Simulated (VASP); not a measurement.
System: PdSO, a slab with vacuum.

```
CELL_PARAMETERS angstrom
3.28952 0.00000 0.00000
-1.64476 2.84881 0.00000
0.00000 0.00000 29.16413
ATOMIC_POSITIONS crystal
Pd 0.00000 0.00000 0.31204
O 0.33333 0.66667 0.34501
S 0.66667 0.33333 0.26874
```

Base run:

* Program: VASP 6.6.1
* Functional: r2SCAN
* Potentials or basis: VASP PAW PBE potentials, release 64 (Pd, O, S)
* Cutoff: 580 eV
* k mesh: 8 × 8 × 1
* Occupations: gaussian, width 0.01 eV
* Spin: no spin polarisation

Its results: band gap on the k mesh 1.12 eV (least direct gap 1.55 eV); largest force 0.030 eV/Å.

Problem. The run is repeated on the same cell with these changes: k mesh from 8 × 8 × 1 to 2 × 2 × 1. What comes out?

Solution. Band gap on the k mesh 2.40 eV (least direct gap 3.05 eV); largest force 0.863 eV/Å.

Caveats: some runs use coarse meshes; the PAW data sets were made with another functional, which shifts forces and pressure a little.

A k mesh can miss the band edges.

Timing: of two timed runs behind this (r2SCAN single point; inputs of 3 atoms), the shorter took 3 min of wall time and the longer 10 min, on one MPI rank of Intel Xeon (Emerald Rapids) or Intel Xeon 8481C. Launch command: `mpirun -np 1 vasp_std > vasp.out`. The hosts were shared with other jobs.
